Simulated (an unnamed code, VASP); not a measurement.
Al5InAs6: VASP beside the unnamed code

```xyz
12
Lattice="3.5430 2.0456 6.7260 -3.5430 2.0456 6.7260 0.0000 -4.0911 6.7260" Properties=species:S:1:pos:R:3 pbc="T T T"
Al   -1.2104   -2.0469   10.0880
Al   -1.1675    2.0717   10.0880
Al    2.3779   -0.0248   10.0880
Al    0.0000    0.0000    0.0303
Al    0.0000    0.0000   13.4037
In    0.0000    0.0000    6.7269
As   -1.2633   -2.1503    7.6029
As   -1.2306    2.1692    7.6029
As    2.4939   -0.0189    7.6029
As    0.0000    0.0000   17.7060
As    0.0000    0.0000    4.0840
As    0.0000    0.0000   10.8908
```

Alike in both runs: task single point; functional PBE; k mesh 6 × 6 × 6; occupations gaussian, width 0.02 eV; no spin polarisation.

```csv
,VASP,unnamed code
version,VASP 6.6.1,unnamed code
potentials or method,"VASP PAW PBE potentials, release 64 (Al, In_d, As)","scalar-relativistic, plane waves, PAW"
plane-wave cutoff (eV),520,420
valence electrons in the cell,58,118
```

VASP gave:

```
gap on the k mesh at the Fermi level (eV) : 1.35
least direct gap on the mesh (eV)         : 1.35
pressure (GPa)                            : 0.1
```

Q: Estimate the unnamed code's values.

A: gap on the k mesh at the Fermi level (eV): 1.34; least direct gap on the mesh (eV): 1.34; pressure (GPa): 0.0.

VASP's potentials hold 58 valence electrons a cell and the unnamed code's 118, so a difference there can come from the potentials and not from the codes.

Cost of the runs:

- unnamed code: 95 s of wall time on 4 threads of an Intel Xeon Platinum 8488C (Sapphire Rapids), started by `dft run input.yaml --threads 4 --pin off --max-ram 8192MiB --backend cpu --events-out ev --progress --plain --runs-dir out`.

Each run was timed once on a host shared with other jobs, which can slow it. A time includes anything else that the run computed. The unnamed code was a development build.
